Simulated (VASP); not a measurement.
Write the native input for VASP 6.6.1 that does the following.

| Property | Result |
| --- | --- |
| Task | relaxation of cell and atoms |
| Functional | PBE |
| Potentials or basis | VASP PAW PBE potentials, release 64 (Hf_pv, Si, B) |
| Cutoff | 500 eV |
| k mesh | 5 × 5 × 3 |
| Occupations | gaussian, width 0.2 eV |
| Spin | no spin polarisation |
| Dipole correction | no |
| Further INCAR settings | ALGO = Normal; EDIFF = 1e-07; IBRION = 2; EDIFFG = -0.08; NSW = 36; ISIF = 3 |

The structure of HfSi2B4 lies in POSCAR:

```
HfSi2B4
1.0
    4.2132999300      0.0000000000      0.0000000000
   -2.1066499700      3.6488247800      0.0000000000
    0.0000000000      0.0000000000      5.8579583100
Hf Si B
1 2 4
Direct
    0.0000000000      0.0000000000      0.5000000000
    0.3333333300      0.6666666700      0.5000000000
    0.6666666700      0.3333333300      0.5000000000
    0.3501138800      0.0000000000      0.0000000000
    0.0000000000      0.3501138800      0.0000000000
    0.6498861200      0.6498861200      0.0000000000
    0.0000000000      0.0000000000      0.0000000000
```

The cell was generated, and may not be a known phase.

One way to write it, as run:

INCAR

```
SYSTEM = HfSi2B4
ALGO     = Normal         ! electronic algorithm
EDIFF    = 1E-7           ! SCF threshold, eV
EDIFFG   = -0.08          ! ionic threshold
ENCUT    = 500            ! plane-wave cutoff, eV
GGA      = PE             ! functional
GGA_COMPAT= .False.      
IBRION   = 2              ! ionic algorithm
ISIF     = 3              ! what is computed and relaxed
ISMEAR   = 0              ! smearing method
LASPH    = .True.         ! aspherical terms in the spheres
LCHARG   = .False.        ! write CHGCAR
LREAL    = .False.        ! projectors in reciprocal space
LWAVE    = .False.        ! write WAVECAR
NELM     = 120            ! most SCF steps
NELMIN   = 4            
NSW      = 36             ! ionic steps
PREC     = Accurate       ! precision mode
SIGMA    = 0.2            ! smearing width, eV
```

KPOINTS

```
k-points
0
Gamma
  5 5 3
  0 0 0
```

Potentials or basis: VASP PAW PBE potentials, release 64 (Hf_pv, Si, B).

The run is started by

```sh
$ cat potpaw_PBE.64/Hf_pv/POTCAR potpaw_PBE.64/Si/POTCAR potpaw_PBE.64/B/POTCAR > POTCAR
$ mpirun -np 1 vasp_std > vasp.out
```

Results of the run:

```
Relaxed volume                        : 11.83 Å³/atom
Relaxed cell                          : a = 4.789 Å, b = 4.789 Å, c = 4.169 Å, α = 90.00°, β = 90.00°, γ = 120.00°
Space group after relaxing (to 0.1 Å) : P-62m (No. 189)
Energy gained by relaxing             : 760.4 meV/atom
Ionic steps                           : 16
Pressure after relaxing               : 0.0 GPa
Band gap on the k mesh                : zero (bands 15 and 16 overlap by 1.35 eV)
```

Caveat: a cell axis changed by over 15 % at a fixed basis, so the end point is rough; spin-orbit coupling is left out, which moves the levels of the heavy elements.

It took 4.4 min on 1 thread of Intel Xeon 8481C, on a shared host, peak memory 0.24 GiB.
